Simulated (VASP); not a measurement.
# AlMoW3 in VASP: further runs

AlMoW3 is run at these levels: PBE; tasks: single point.

Everything below comes from runs of VASP 6.6.1. Logs are shortened: lines on timing, memory, paths and dates and some standing lists are left out, and cuts for length are marked.

## Step 1: The cell of the first run

It takes space group P6/mmm (No. 191, hexagonal). The conventional cell has a = 5.291 Å, b = 5.291 Å, c = 5.003 Å, α = 90.00°, β = 90.00°, γ = 120.00°. Al (site symmetry 6/mmm) has 2 Mo at 2.50 Å within 3.3 Å. Within 3.3 Å of Mo (site symmetry 6/mmm) lie 2 Al at 2.50 Å and 6 W at 2.65 Å. W (site symmetry mmm) has 4 W at 2.65 Å and 2 Mo at 2.65 Å within 3.5 Å.

The cell was generated, and may not be a known phase.

## Step 2: Single point, PBE

INCAR

```
SYSTEM = AlMoW3
PREC     = Accurate       ! precision mode
ENCUT    = 500            ! plane-wave cutoff, eV
EDIFF    = 1E-6           ! SCF threshold, eV
ISMEAR   = 0              ! smearing method
SIGMA    = 0.2            ! smearing width, eV
LREAL    = .FALSE.        ! projectors in reciprocal space
LASPH    = .TRUE.         ! aspherical terms in the spheres
NELM     = 120            ! most SCF steps
ALGO     = Normal         ! electronic algorithm
ISIF     = 2              ! what is computed and relaxed
LWAVE    = .FALSE.        ! write WAVECAR
LCHARG   = .FALSE.        ! write CHGCAR
GGA      = PE             ! functional
NBANDS   = 38             ! bands
GGA_COMPAT= .FALSE.
```

KPOINTS

```
regular mesh
0
G
  4 4 3
  0 0 0
```

POSCAR

```
AlMoW3
1.0
    5.2910621947      0.0000000000      0.0000000000
   -2.6455310974      4.5821942736      0.0000000000
    0.0000000000      0.0000000000      5.0025053672
Al Mo W
1 1 3
Direct
    0.0000000000      0.0000000000      0.0000000000
    0.0000000000      0.0000000000      0.5000000000
    0.5000000000      0.0000000000      0.5000000000
    0.0000000000      0.5000000000      0.5000000000
    0.5000000000      0.5000000000      0.5000000000
```

Potentials or basis: VASP PAW PBE potentials, release 64 (Al, Mo_sv, W_sv).

The run is started by

```bash
$ cat potpaw_PBE.64/Al/POTCAR potpaw_PBE.64/Mo_sv/POTCAR potpaw_PBE.64/W_sv/POTCAR > POTCAR
$ mpirun -np 1 vasp_std > vasp.out
```

OUTCAR:

```text
SYSTEM = AlMoW3
   PREC = Accurate
   ENCUT = 500
   EDIFF = 1E-6
   ISMEAR = 0
   LREAL = .FALSE.
   LASPH = .TRUE.
   NELM = 120
   ISIF = 2
   GGA = PE

 ion  position               nearest neighbor table
   1  0.000  0.000  0.000-   2 2.50   2 2.50
   2  0.000  0.000  0.500-   1 2.50   1 2.50   5 2.65   5 2.65   3 2.65   3 2.65   4 2.65   4 2.65

   3  0.500  0.000  0.500-   4 2.65   4 2.65   2 2.65   2 2.65   5 2.65   5 2.65
   4  0.000  0.500  0.500-   3 2.65   3 2.65   5 2.65   5 2.65   2 2.65   2 2.65
   5  0.500  0.500  0.500-   2 2.65   2 2.65   4 2.65   4 2.65   3 2.65   3 2.65

  LATTYP: Found a hexagonal cell.
 ALAT       =     5.2910621947
 C/A-ratio  =     0.9454633461

  Lattice vectors:

 A1 = (   5.2910621947,   0.0000000000,   0.0000000000)
 A2 = (  -2.6455310974,   4.5821942736,   0.0000000000)
 A3 = (   0.0000000000,   0.0000000000,   5.0025053672)

Analysis of symmetry for initial positions (statically):
=====================================================================
 Subroutine PRICEL returns:
 Original cell was already a primitive cell.

 Routine SETGRP: Setting up the symmetry group for a
 hexagonal supercell.

 Subroutine GETGRP returns: Found 24 space group operations
 (whereof 24 operations were pure point group operations)
 out of a pool of 24 trial point group operations.

The static configuration has the point symmetry D_6h.

Analysis of symmetry for dynamics (positions and initial velocities):
=====================================================================
 Subroutine PRICEL returns:
 Original cell was already a primitive cell.

 Routine SETGRP: Setting up the symmetry group for a
 hexagonal supercell.

 Subroutine GETGRP returns: Found 24 space group operations
 (whereof 24 operations were pure point group operations)
 out of a pool of 24 trial point group operations.

The dynamic configuration has the point symmetry D_6h.

 Subroutine INISYM returns: Found 24 space group operations
 (whereof 24 operations are pure point group operations),
 and found     1 'primitive' translations

----------------------------------------------------------------------------------------

                                     Primitive cell

  volume of cell :     121.2841

  direct lattice vectors                    reciprocal lattice vectors
     5.291062195  0.000000000  0.000000000     0.188997967  0.109118027  0.000000000
    -2.645531097  4.582194274  0.000000000     0.000000000  0.218236055  0.000000000
     0.000000000  0.000000000  5.002505367     0.000000000  0.000000000  0.199899836

  length of vectors
     5.291062195  5.291062195  5.002505367     0.218236055  0.218236055  0.199899836

  position of ions in fractional coordinates (direct lattice)
     0.000000000  0.000000000  0.000000000
     0.000000000  0.000000000  0.500000000
     0.500000000  0.000000000  0.500000000
     0.000000000  0.500000000  0.500000000
     0.500000000  0.500000000  0.500000000

  ion indices of the primitive-cell ions
   primitive index   ion index
                 1           1
                 2           2
                 3           3
                 4           4
                 5           5

----------------------------------------------------------------------------------------

 KPOINTS: regular mesh

Automatic generation of k-mesh.
 Grid dimensions read from file:
 generate k-points for:    4    4    3

 Generating k-lattice:

  Cartesian coordinates                     Fractional coordinates (reciprocal lattice)
     0.047249492  0.027279507  0.000000000     0.250000000  0.000000000  0.000000000
     0.000000000  0.054559014  0.000000000     0.000000000  0.250000000  0.000000000
     0.000000000  0.000000000  0.066633279     0.000000000  0.000000000  0.333333333

  Length of vectors
     0.054559014  0.054559014  0.066633279

  Shift w.r.t. Gamma in fractional coordinates (k-lattice)
     0.000000000  0.000000000  0.000000000

 Subroutine IBZKPT returns following result:
 ===========================================

 Found      8 irreducible k-points:

 Following reciprocal coordinates:
            Coordinates               Weight
  0.000000  0.000000  0.000000      1.000000
  0.250000  0.000000  0.000000      6.000000
  0.500000  0.000000  0.000000      3.000000
  0.250000  0.250000  0.000000      6.000000
  0.000000  0.000000  0.333333      2.000000
  0.250000  0.000000  0.333333     12.000000
  0.500000  0.000000  0.333333      6.000000
  0.250000  0.250000  0.333333     12.000000
   k-points           NKPTS =      8   k-points in BZ     NKDIM =      8   number of bands    NBANDS=     38
   number of dos      NEDOS =    301   number of ions     NIONS =      5
   total plane-waves  NPLWV =  57600
   dimension x,y,z NGX =    40 NGY =   40 NGZ =   36
   dimension x,y,z NGXF=    80 NGYF=   80 NGZF=   72
   ions per type =               1   1   3
   NGX,Y,Z   is equivalent  to a cutoff of  12.57, 12.57, 11.96 a.u.
   NGXF,Y,Z  is equivalent  to a cutoff of  25.14, 25.14, 23.93 a.u.
 SYSTEM =  AlMoW3
   PREC   = accura    normal or accurate (medium, high low for compatibility)
   ISTART =      0    job   : 0-new  1-cont  2-samecut
   ICHARG =      2    charge: 1-file 2-atom 10-const
   ISPIN  =      1    spin polarized calculation?
   LNONCOLLINEAR =      F non collinear calculations
   LSORBIT =      F    spin-orbit coupling
   LASPH  =      T    aspherical Exc in radial PAW
   ENCUT  =  500.0 eV  36.75 Ry    6.06 a.u.   9.65  9.65  9.12*2*pi/ulx,y,z
   NELM   =    120;   NELMIN=  2; NELMDL= -5     # of ELM steps
   EDIFF  = 0.1E-05   stopping-criterion for ELM
   LREAL  =      F    real-space projection
   EDIFFG = 0.1E-04   stopping-criterion for IOM
   NSW    =      0    number of steps for IOM
   IBRION =     -1    ionic relax: 0-MD 1-quasi-New 2-CG
   NFREE  =      0    steps in history (QN), initial steepest desc. (CG)
   ISIF   =      2    stress and relaxation
   ISYM   =      2    0-nonsym 1-usesym 2-fastsym
   POTIM  = 0.5000    time-step for ionic-motion
   TEBEG  =    0.0;   TEEND  =   0.0 temperature during run
   PSTRESS=    0.0 pullay stress
   NELECT =      59.0000    total number of electrons
   NUPDOWN=      -1.0000    fix difference up-down
   EMIN   =  10.00;   EMAX   =-10.00  energy-range for DOS
   EFERMI =   0.00;   METHOD = LEGACY
   ISMEAR =     0;   SIGMA  =   0.20  broadening in eV -4-tet -1-fermi 0-gaus
   EFERMI_NEDOS =   21; number of points for ismear=-14 and -15
   IALGO  =     38    algorithm
   IMIX   =      4    mixing-type and parameters
     AMIX     =   0.40;   BMIX     =  1.00
     AMIX_MAG =   1.60;   BMIX_MAG =  1.00
  volume/ion in A,a.u.               =      24.26       163.69
  Fermi-wavevector in a.u.,A,eV,Ry     =   1.287530  2.433080 22.554851  1.657735
  Thomas-Fermi vector in A             =   2.419539
   LORBIT       =      0    0 simple, 1 ext, 2 COOP (PROOUT), +10 PAW based schemes
   GGA     = PE    functional components
   LHFCALC =     F    Hartree Fock is set to
   AEXX    =    0.0000 exact exchange contribution
   IVDW    =     0    specifies the selected vdW correction
   LEPSILON=     F    determine dielectric tensor
   LRPA    =     F    only Hartree local field effects (RPA)
 non-spin polarized calculation
 Gauss-broadening in eV      SIGMA  =   0.20
  energy-cutoff  :      500.00
  volume of cell :      121.28
 maximum number of plane-waves:      3098
 NGX is ok and might be reduce to    40

 number of electron      58.9999987 magnetization

 Free energy of the ion-electron system (eV)
  ---------------------------------------------------
  ext. energy  EPLUGINS =         0.00000000
  ---------------------------------------------------
  free energy    TOTEN  =       -45.20366552 eV

  energy without entropy =      -45.11709839  energy(sigma->0) =      -45.16038196

 E-fermi :   5.6017     XC(G=0): -10.2621

 val. band max:        5.5337682389   @ k =   0.2500   0.2500   0.0000
 cond. band min:       5.7130314559   @ k =   0.2500   0.2500   0.3333
 fundamental gap:      0.1792632170
 Fermi energy:         5.6017326866

 k-point     1 :       0.0000    0.0000    0.0000
  band No.  band energies     occupation
      1     -68.4239      2.00000
      2     -68.2893      2.00000
      3     -68.2893      2.00000
      4     -54.6502      2.00000
      5     -33.3383      2.00000
      6     -33.0038      2.00000
[... 30 lines left out ...]
     37       9.2740      0.00000
     38       9.2741      0.00000

 k-point     2 :       0.2500    0.0000    0.0000
  band No.  band energies     occupation
      1     -68.4069      2.00000
      2     -68.3066      2.00000
      3     -68.2894      2.00000
      4     -54.6512      2.00000
      5     -33.1913      2.00000
      6     -32.9099      2.00000
[... 30 lines left out ...]
     37       9.0228      0.00000
     38       9.0443      0.00000

 k-point     3 :       0.5000    0.0000    0.0000
  band No.  band energies     occupation
      1     -68.3792      2.00000
      2     -68.3345      2.00000
      3     -68.2894      2.00000
      4     -54.6522      2.00000
      5     -33.0542      2.00000
      6     -32.7799      2.00000
[... 30 lines left out ...]
     37       8.2991      0.00000
     38       8.6753      0.00000

 k-point     4 :       0.2500    0.2500    0.0000
  band No.  band energies     occupation
      1     -68.3792      2.00000
      2     -68.3344      2.00000
      3     -68.2894      2.00000
      4     -54.6522      2.00000
      5     -32.9744      2.00000
      6     -32.8244      2.00000
[... 30 lines left out ...]
     37       8.4478      0.00000
     38       9.1206      0.00000

 k-point     5 :       0.0000    0.0000    0.3333
  band No.  band energies     occupation
      1     -68.4239      2.00000
      2     -68.2893      2.00000
      3     -68.2893      2.00000
      4     -54.6501      2.00000
      5     -33.3382      2.00000
      6     -33.0038      2.00000
[... 30 lines left out ...]
     37       8.9873      0.00000
     38       9.2659      0.00000

 k-point     6 :       0.2500    0.0000    0.3333
  band No.  band energies     occupation
      1     -68.4069      2.00000
      2     -68.3066      2.00000
      3     -68.2893      2.00000
      4     -54.6511      2.00000
      5     -33.1912      2.00000
      6     -32.9099      2.00000
[... 30 lines left out ...]
     37       7.9548      0.00000
     38       8.9783      0.00000

 k-point     7 :       0.5000    0.0000    0.3333
  band No.  band energies     occupation
      1     -68.3792      2.00000
      2     -68.3345      2.00000
      3     -68.2894      2.00000
      4     -54.6521      2.00000
      5     -33.0541      2.00000
      6     -32.7802      2.00000
[... 30 lines left out ...]
     37       8.1415      0.00000
     38       8.2622      0.00000

 k-point     8 :       0.2500    0.2500    0.3333
  band No.  band energies     occupation
      1     -68.3792      2.00000
      2     -68.3344      2.00000
      3     -68.2894      2.00000
      4     -54.6521      2.00000
      5     -32.9743      2.00000
      6     -32.8243      2.00000
[... 30 lines left out ...]
     37       7.6283      0.00000
     38       8.4215      0.00000

------------------------ aborting loop because EDIFF is reached ----------------------------------------

  FORCE on cell =-STRESS in cart. coord.  units (eV):
  Direction    XX          YY          ZZ          XY          YZ          ZX
  --------------------------------------------------------------------------------------
  -------------------------------------------------------------------------------------
  Total        0.3382251      0.3382251     -0.0377248     -0.0000000     -0.0000000      0.0000000
  in kB        4.4679936      4.4679936     -0.4983496     -0.0000000     -0.0000000      0.0000000
  external PRESSURE =       2.8125459 kB  Pullay stress =       0.0000000 kB

 VOLUME and BASIS-vectors are now :
 -----------------------------------------------------------------------------
  energy-cutoff  :      500.00
  volume of cell :      121.28
      direct lattice vectors                 reciprocal lattice vectors
     5.291062195  0.000000000  0.000000000     0.188997967  0.109118027  0.000000000
    -2.645531097  4.582194274  0.000000000     0.000000000  0.218236055  0.000000000
     0.000000000  0.000000000  5.002505367     0.000000000  0.000000000  0.199899836

 POSITION                                       TOTAL-FORCE (eV/Angst)
 -----------------------------------------------------------------------------------
      0.00000      0.00000      0.00000         0.000000      0.000000      0.000000
      0.00000      0.00000      2.50125         0.000000      0.000000      0.000000
      2.64553      0.00000      2.50125        -0.000000      0.000000      0.000000
     -1.32277      2.29110      2.50125         0.000000      0.000000      0.000000
      1.32277      2.29110      2.50125         0.000000      0.000000      0.000000
 -----------------------------------------------------------------------------------
    total drift:                               -0.000000      0.000000     -0.000000

  FREE ENERGIE OF THE ION-ELECTRON SYSTEM (eV)
  ---------------------------------------------------
  free  energy   TOTEN  =       -45.2036655233 eV

  energy  without entropy=      -45.1170983937  energy(sigma->0) =      -45.16038196
```

Wall time 35 s (1 thread of Intel Xeon (Emerald Rapids), shared host); peak memory 0.24 GiB.

Results:

| Quantity | Value |
| --- | --- |
| Free energy | -45.2037 eV |
| Pressure | 0.3 GPa |
| Band gap on the k mesh | zero (an odd number of electrons rules out a gap without spin polarisation) |

Stress tensor (GPa, compression positive):
```
 0.45  0.00  0.00
 0.00  0.45  0.00
 0.00  0.00 -0.05
```

Caveat: the k points lie up to 0.42 Å⁻¹ apart, too coarse for converged energies and pressures of a metal; spin-orbit coupling is left out, which moves the levels of the heavy elements.

## Step 3: Single point, PBE

This run uses another cell than the first one, of 21.42 Å³/atom.

INCAR

```
ALGO = Normal
EDIFF = 1E-6
ENCUT = 500
GGA = PE
GGA_COMPAT = F
ISIF = 2
ISMEAR = 0
LASPH = T
LCHARG = T
LELF = T
LREAL = F
LVHAR = T
LWAVE = F
NBANDS = 38
NELM = 120
PREC = Accurate
SIGMA = 0.2
```

KPOINTS

```
k-points
0
Gamma
  4 4 3
```

POSCAR

```
AlMoW3
1.0
    5.2198731221      0.0000000034      0.0000000000
   -2.6099365640      4.5205427266      0.0000000000
    0.0000000000      0.0000000000      4.5387079015
Al Mo W
1 1 3
Direct
    0.0000000000      0.0000000000      0.5000000000
    0.0000000000      0.0000000000      0.0000000000
    0.5000274645      0.0000000000      0.5000000000
    0.0000000000      0.5000274645      0.5000000000
    0.4999725355      0.4999725355      0.5000000000
```

Potentials or basis: VASP PAW PBE potentials, release 64 (Al, Mo_sv, W_sv).

The run is started by

```bash
$ cat potpaw_PBE.64/Al/POTCAR potpaw_PBE.64/Mo_sv/POTCAR potpaw_PBE.64/W_sv/POTCAR > POTCAR
$ mpirun -np 1 vasp_std > vasp.out
```

Run time: 37 s. Hardware: 1 thread of Intel Xeon 8481C, shared host; peak memory 0.24 GiB.

Results (log left out):

* Free energy: -44.2024 eV
* Pressure: 0.3 GPa
* Band gap on the k mesh: zero (an odd number of electrons rules out a gap without spin polarisation)

Forces on the atoms (eV/Å):
```
Al   0.000  0.000  0.000
Mo   0.000  0.000  0.000
W   -0.003  0.000  0.000
W    0.001 -0.002  0.000
W    0.001  0.002  0.000
```

Stress tensor (GPa, compression positive):
```
0.44 0.00 0.00
0.00 0.44 0.00
0.00 0.00 0.02
```

Levels at points of the mesh, in eV from the Fermi level:
```csv
k point,band 26,band 27,band 28,band 29,band 30,band 31,band 32,band 33
"(0.00, 0.00, 0.00)",-0.62,-0.30,0.06,0.06,0.94,1.56,1.56,1.84
"(0.50, 0.00, 0.00)",-1.34,-0.87,-0.83,-0.47,0.08,0.30,0.45,0.54
```

Caveat: the k points lie up to 0.46 Å⁻¹ apart, too coarse for converged energies and pressures of a metal; spin-orbit coupling is left out, which moves the levels of the heavy elements.

The gap in the log of VASP goes by the Fermi energy; the results here count the filled bands.